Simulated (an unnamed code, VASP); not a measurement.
One calculation of MoH6, two programs

```
CELL_PARAMETERS angstrom
3.45395 0.00000 0.00000
0.00000 3.45395 0.00000
0.00000 0.00000 4.43476
ATOMIC_POSITIONS crystal
H 0.50000 0.00000 0.00000
H 0.50000 0.00000 0.50000
H 0.00000 0.50000 0.00000
H 0.00000 0.50000 0.50000
H 0.00000 0.00000 0.39732
H 0.00000 0.00000 0.60268
Mo 0.00000 0.00000 0.00000
```

Change from the starting cell: ordered vacancies on the cation sites of rhenium trioxide (P4/mmm, No. 123).

Alike in both runs: functional PBE; k mesh 4 × 4 × 2; occupations gaussian, width 0.1 eV; no spin polarisation.

The unnamed code relaxed the structure, and its values are those at the end. VASP's run is a single point on that final structure, the one shown.

```csv
,VASP,unnamed code
version,VASP 6.6.1,unnamed code
potentials or method,"VASP PAW PBE potentials, release 64 (H, Mo_sv)","scalar-relativistic, plane waves, PAW"
plane-wave cutoff (eV),520,420
valence electrons in the cell,20,20
```

VASP gave:

```
gap on the k mesh at the Fermi level (eV) : none
pressure (GPa)                            : -0.3
```

Q: Which values does the unnamed code return?

A: gap on the k mesh at the Fermi level (eV): none; pressure (GPa): -0.1.

A gap of «none» marks a metal or a gap that the smearing closes.

The k mesh is coarse, so the values compare programs but aren't converged.

Run times:

- unnamed code: 22 s of wall time on 1 thread of an Arm Neoverse V2, started by `dft run input.yaml --threads 1 --pin off --max-ram 2048MiB --backend cpu --events-out ev --progress --plain --runs-dir out`.

Each run was timed once on a host shared with other jobs, which can slow it. The unnamed code's time covers its whole relaxation, of 15 steps. The unnamed code was a development build. These times show the scale of the cost.
